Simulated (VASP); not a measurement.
# Si in VASP: single point with PBE+D3(BJ)

Aim: the single point of Si with PBE+D3(BJ).

All numbers are computed with VASP 6.6.1; they aren't measurements. Logs are shortened: lines on timing, memory, paths and dates and some standing lists are left out, and cuts for length are marked.

### 1 The cell of the first run

The cell holds a slab with vacuum, 4 atoms: a = 3.833 Å, b = 3.833 Å, c = 21.103 Å, α = 90.00°, β = 90.00°, γ = 90.00°.

### 2 Single point, PBE+D3(BJ)

INCAR reads:

```
PREC     = Accurate       # precision mode
ENCUT    = 400            # plane-wave cutoff, eV
EDIFF    = 1E-6           # SCF threshold, eV
ISMEAR   = 0              # smearing method
SIGMA    = 0.05           # smearing width, eV
LREAL    = False          # projectors in reciprocal space
LASPH    = True           # aspherical terms in the spheres
NELM     = 120            # most SCF steps
ALGO     = Normal         # electronic algorithm
ISIF     = 2              # what is computed and relaxed
LWAVE    = False          # write WAVECAR
LCHARG   = True           # write CHGCAR
LDIPOL   = True         
IDIPOL   = 3            
DIPOL    = 0.5 0.5 0.287
GGA      = PE             # functional
IVDW     = 12             # dispersion correction
LELF     = True           # ELF
LVHAR    = True         
LVACPOTAV= True         
NBANDS   = 16             # bands
GGA_COMPAT= False        
NELMDL   = -8
```

KPOINTS reads:

```
Automatic mesh
0
Gamma
  7 7 1
```

POSCAR reads:

```
Si
1.0
    3.8333442603      0.0000000000      0.0000000000
    0.0000000000      3.8333442603      0.0000000000
    0.0000000000      0.0000000000     21.1034818054
Si
4
Direct
    0.0000000000      0.5000000000      0.1895421825
    0.0000000000      0.0000000000      0.2537634268
    0.5000000000      0.0000000000      0.3207061911
    0.5000000000      0.5000000000      0.3839879068
```

Potentials or basis: VASP PAW PBE potentials, release 64 (Si).

Run with:

```sh
> cat potpaw_PBE.64/Si/POTCAR > POTCAR
> mpirun -np 1 vasp_std > vasp.out
```

OUTCAR:

```text
PREC = Accurate
   ENCUT = 400
   EDIFF = 1E-6
   ISMEAR = 0
   LREAL = False
   LASPH = True
   NELM = 120
   ISIF = 2
   GGA = PE
   IVDW = 12
   NELMDL = -8
 IVDW          = 12

 ion  position               nearest neighbor table
   1  0.000  0.500  0.190-   2 2.35   2 2.35
   2  0.000  0.000  0.254-   1 2.35   1 2.35   3 2.38   3 2.38
   3  0.500  0.000  0.321-   4 2.34   4 2.34   2 2.38   2 2.38
   4  0.500  0.500  0.384-   3 2.34   3 2.34

  LATTYP: Found a simple tetragonal cell.
 ALAT       =     3.8333442603
 C/A-ratio  =     5.5052404304

  Lattice vectors:

 A1 = (   3.8333442603,   0.0000000000,   0.0000000000)
 A2 = (   0.0000000000,   3.8333442603,   0.0000000000)
 A3 = (   0.0000000000,   0.0000000000,  21.1034818054)

Analysis of symmetry for initial positions (statically):
=====================================================================
 Subroutine PRICEL returns:
 Original cell was already a primitive cell.

 Routine SETGRP: Setting up the symmetry group for a
 simple tetragonal supercell.

 Subroutine GETGRP returns: Found  4 space group operations
 (whereof  4 operations were pure point group operations)
 out of a pool of 16 trial point group operations.

The static configuration has the point symmetry C_2v.

Analysis of symmetry for dynamics (positions and initial velocities):
=====================================================================
 Subroutine PRICEL returns:
 Original cell was already a primitive cell.

 Routine SETGRP: Setting up the symmetry group for a
 simple tetragonal supercell.

 Subroutine GETGRP returns: Found  4 space group operations
 (whereof  4 operations were pure point group operations)
 out of a pool of 16 trial point group operations.

The dynamic configuration has the point symmetry C_2v.

 Subroutine INISYM returns: Found  4 space group operations
 (whereof  4 operations are pure point group operations),
 and found     1 'primitive' translations

----------------------------------------------------------------------------------------

                                     Primitive cell

  volume of cell :     310.1057

  direct lattice vectors                    reciprocal lattice vectors
     3.833344260  0.000000000  0.000000000     0.260868822  0.000000000  0.000000000
     0.000000000  3.833344260  0.000000000     0.000000000  0.260868822  0.000000000
     0.000000000  0.000000000 21.103481805     0.000000000  0.000000000  0.047385546

  length of vectors
     3.833344260  3.833344260 21.103481805     0.260868822  0.260868822  0.047385546

  position of ions in fractional coordinates (direct lattice)
     0.000000000  0.500000000  0.189542182
     0.000000000  0.000000000  0.253763427
     0.500000000  0.000000000  0.320706191
     0.500000000  0.500000000  0.383987907

  ion indices of the primitive-cell ions
   primitive index   ion index
                 1           1
                 2           2
                 3           3
                 4           4

----------------------------------------------------------------------------------------

 KPOINTS: Automatic mesh

Automatic generation of k-mesh.
 Grid dimensions read from file:
 generate k-points for:    7    7    1

 Generating k-lattice:

  Cartesian coordinates                     Fractional coordinates (reciprocal lattice)
     0.037266975  0.000000000  0.000000000     0.142857143  0.000000000  0.000000000
     0.000000000  0.037266975  0.000000000     0.000000000  0.142857143  0.000000000
     0.000000000  0.000000000  0.047385546     0.000000000  0.000000000  1.000000000

  Length of vectors
     0.037266975  0.037266975  0.047385546

  Shift w.r.t. Gamma in fractional coordinates (k-lattice)
     0.000000000  0.000000000  0.000000000

 Subroutine IBZKPT returns following result:
 ===========================================

 Found     16 irreducible k-points:

 Following reciprocal coordinates:
            Coordinates               Weight
  0.000000  0.000000  0.000000      1.000000
  0.142857  0.000000  0.000000      2.000000
  0.000000  0.142857  0.000000      2.000000
  0.285714  0.000000  0.000000      2.000000
  0.000000  0.285714  0.000000      2.000000
  0.428571  0.000000  0.000000      2.000000
[... 8 lines left out ...]
 -0.285714  0.428571  0.000000      4.000000
  0.428571  0.428571  0.000000      4.000000
   k-points           NKPTS =     16   k-points in BZ     NKDIM =     16   number of bands    NBANDS=     16
   number of dos      NEDOS =    301   number of ions     NIONS =      4
   total plane-waves  NPLWV = 109760
   dimension x,y,z NGX =    28 NGY =   28 NGZ =  140
   dimension x,y,z NGXF=    56 NGYF=   56 NGZF=  280
   ions per type =               4
   NGX,Y,Z   is equivalent  to a cutoff of  12.14, 12.14, 11.03 a.u.
   NGXF,Y,Z  is equivalent  to a cutoff of  24.29, 24.29, 22.06 a.u.
 SYSTEM =  unknown system
   PREC   = accura    normal or accurate (medium, high low for compatibility)
   ISTART =      0    job   : 0-new  1-cont  2-samecut
   ICHARG =      2    charge: 1-file 2-atom 10-const
   ISPIN  =      1    spin polarized calculation?
   LNONCOLLINEAR =      F non collinear calculations
   LSORBIT =      F    spin-orbit coupling
   LASPH  =      T    aspherical Exc in radial PAW
   ENCUT  =  400.0 eV  29.40 Ry    5.42 a.u.   6.25  6.25 34.41*2*pi/ulx,y,z
   NELM   =    120;   NELMIN=  2; NELMDL= -8     # of ELM steps
   EDIFF  = 0.1E-05   stopping-criterion for ELM
   LREAL  =      F    real-space projection
   EDIFFG = 0.1E-04   stopping-criterion for IOM
   NSW    =      0    number of steps for IOM
   IBRION =     -1    ionic relax: 0-MD 1-quasi-New 2-CG
   NFREE  =      0    steps in history (QN), initial steepest desc. (CG)
   ISIF   =      2    stress and relaxation
   ISYM   =      2    0-nonsym 1-usesym 2-fastsym
   POTIM  = 0.5000    time-step for ionic-motion
   TEBEG  =    0.0;   TEEND  =   0.0 temperature during run
   PSTRESS=    0.0 pullay stress
   NELECT =      16.0000    total number of electrons
   NUPDOWN=      -1.0000    fix difference up-down
   EMIN   =  10.00;   EMAX   =-10.00  energy-range for DOS
   EFERMI =   0.00;   METHOD = LEGACY
   ISMEAR =     0;   SIGMA  =   0.05  broadening in eV -4-tet -1-fermi 0-gaus
   EFERMI_NEDOS =   21; number of points for ismear=-14 and -15
   IALGO  =     38    algorithm
   IMIX   =      4    mixing-type and parameters
     AMIX     =   0.40;   BMIX     =  1.00
     AMIX_MAG =   1.60;   BMIX_MAG =  1.00
  volume/ion in A,a.u.               =      77.53       523.17
  Fermi-wavevector in a.u.,A,eV,Ry     =   0.609460  1.151712  5.053761  0.371441
  Thomas-Fermi vector in A             =   1.664663
   LORBIT       =      0    0 simple, 1 ext, 2 COOP (PROOUT), +10 PAW based schemes
   GGA     = PE    functional components
   LHFCALC =     F    Hartree Fock is set to
   AEXX    =    0.0000 exact exchange contribution
   IVDW    =    12    specifies the selected vdW correction
   LEPSILON=     F    determine dielectric tensor
   LRPA    =     F    only Hartree local field effects (RPA)
 non-spin polarized calculation
 Gauss-broadening in eV      SIGMA  =   0.05
  energy-cutoff  :      400.00
  volume of cell :      310.11
 maximum number of plane-waves:      5672
 NGX is ok and might be reduce to    28

 dipolmoment           0.000000      0.000000      0.000531 electrons x Angstroem

 number of electron      15.9999999 magnetization

 dipolmoment           0.000000      0.000000     -0.000951 electrons x Angstroem

 Free energy of the ion-electron system (eV)
  ---------------------------------------------------
  ext. energy  EPLUGINS =         0.00000000
  ---------------------------------------------------
  free energy    TOTEN  =       -18.03865740 eV

  energy without entropy =      -18.03428229  energy(sigma->0) =      -18.03646984

 E-fermi :  -2.5077     XC(G=0):  -3.3387

 val. band max:       -2.5487768964   @ k =   0.0000   0.4286   0.0000
 cond. band min:      -2.4868398159   @ k =   0.1429   0.0000   0.0000
 fundamental gap:      0.0619370805
 Fermi energy:        -2.5077294402

 k-point     1 :       0.0000    0.0000    0.0000
  band No.  band energies     occupation
      1     -13.3104      2.00000
      2     -11.1631      2.00000
      3      -7.8516      2.00000
      4      -4.3561      2.00000
      5      -4.1257      2.00000
      6      -4.0591      2.00000
[... 8 lines left out ...]
     15       2.4598      0.00000
     16       2.5526      0.00000

 k-point     2 :       0.1429    0.0000    0.0000
  band No.  band energies     occupation
      1     -13.1487      2.00000
      2     -11.1116      2.00000
      3      -7.7563      2.00000
      4      -5.3928      2.00000
      5      -4.2413      2.00000
      6      -3.6115      2.00000
[... 8 lines left out ...]
     15       2.6329      0.00000
     16       2.7856      0.00000

 k-point     3 :       0.0000    0.1429    0.0000
  band No.  band energies     occupation
      1     -13.1395      2.00000
      2     -10.9736      2.00000
      3      -8.0161      2.00000
      4      -5.1233      2.00000
      5      -4.7533      2.00000
      6      -4.0060      2.00000
[... 8 lines left out ...]
     15       2.7914      0.00000
     16       2.8273      0.00000

 k-point     4 :       0.2857    0.0000    0.0000
  band No.  band energies     occupation
      1     -12.6848      2.00000
      2     -11.0699      2.00000
      3      -7.5562      2.00000
      4      -6.7671      2.00000
      5      -3.9255      2.00000
      6      -3.5474      2.00000
[... 8 lines left out ...]
     15       3.1309      0.00000
     16       3.4275      0.00000
[... 172 lines left out ...]
 k-point    14 :       0.4286    0.2857    0.0000
  band No.  band energies     occupation
      1     -11.3066      2.00000
      2     -10.6125      2.00000
      3      -7.9353      2.00000
      4      -7.5406      2.00000
      5      -5.5685      2.00000
      6      -5.4152      2.00000
[... 8 lines left out ...]
     15       4.0231      0.00000
     16       4.4927      0.00000

 k-point    15 :      -0.2857    0.4286    0.0000
  band No.  band energies     occupation
      1     -11.3327      2.00000
      2      -9.4188      2.00000
      3      -9.3574      2.00000
      4      -8.0947      2.00000
      5      -5.4342      2.00000
      6      -4.9473      2.00000
[... 8 lines left out ...]
     15       3.5849      0.00000
     16       4.1918      0.00000

 k-point    16 :       0.4286    0.4286    0.0000
  band No.  band energies     occupation
      1     -10.5550      2.00000
      2      -9.7371      2.00000
      3      -8.9271      2.00000
      4      -8.5219      2.00000
      5      -5.6024      2.00000
      6      -5.2411      2.00000
[... 8 lines left out ...]
     15       3.5533      0.00000
     16       4.2132      0.00000

------------------------ aborting loop because EDIFF is reached ----------------------------------------

 Edisp (eV)   -0.92130

 E8    (eV) :    -0.4016

  FORCE on cell =-STRESS in cart. coord.  units (eV):
  Direction    XX          YY          ZZ          XY          YZ          ZX
  --------------------------------------------------------------------------------------
  -------------------------------------------------------------------------------------
  Total      -3.72095    -1.15790    -0.23394     0.00000     0.00000     0.00000
  in kB     -19.22450    -5.98237    -1.20867     0.00000     0.00000     0.00000
  external pressure =       -8.81 kB  Pullay stress =        0.00 kB

 VOLUME and BASIS-vectors are now :
 -----------------------------------------------------------------------------
  energy-cutoff  :      400.00
  volume of cell :      310.11
      direct lattice vectors                 reciprocal lattice vectors
     3.833344260  0.000000000  0.000000000     0.260868822  0.000000000  0.000000000
     0.000000000  3.833344260  0.000000000     0.000000000  0.260868822  0.000000000
     0.000000000  0.000000000 21.103481805     0.000000000  0.000000000  0.047385546

 POSITION                                       TOTAL-FORCE (eV/Angst)
 -----------------------------------------------------------------------------------
      0.00000      1.91667      4.00000         0.000000      0.000000      0.104875
      0.00000      0.00000      5.35529         0.000000      0.000000     -0.036412
      1.91667      0.00000      6.76802         0.000000      0.000000     -0.083219
      1.91667      1.91667      8.10348         0.000000      0.000000      0.014756
 -----------------------------------------------------------------------------------
    total drift:                               -0.000000     -0.000000      0.000012

  FREE ENERGIE OF THE ION-ELECTRON SYSTEM (eV)
  ---------------------------------------------------
  free  energy   TOTEN  =       -18.9599547929 eV

  energy  without entropy=      -18.9555796810  energy(sigma->0) =      -18.95776724

 vacuum level on the upper side and lower side of the slab         2.854         2.866
```

It took 2.5 min on 1 thread of Intel Xeon (Emerald Rapids), shared host; peak memory 0.31 GiB.

Results:

```
Free energy                : -18.9600 eV
Largest force              : 0.105 eV/Å
Band gap on the k mesh     : zero (bands 8 and 9 overlap by 0.65 eV)
Dispersion energy per atom : -0.230 eV
```

Forces in eV/Å, atoms in the order of the input:
```
Si   0.000  0.000  0.105
Si   0.000  0.000 -0.036
Si   0.000  0.000 -0.083
Si   0.000  0.000  0.015
```

The gap in the log of VASP goes by the Fermi energy; the results here count the filled bands.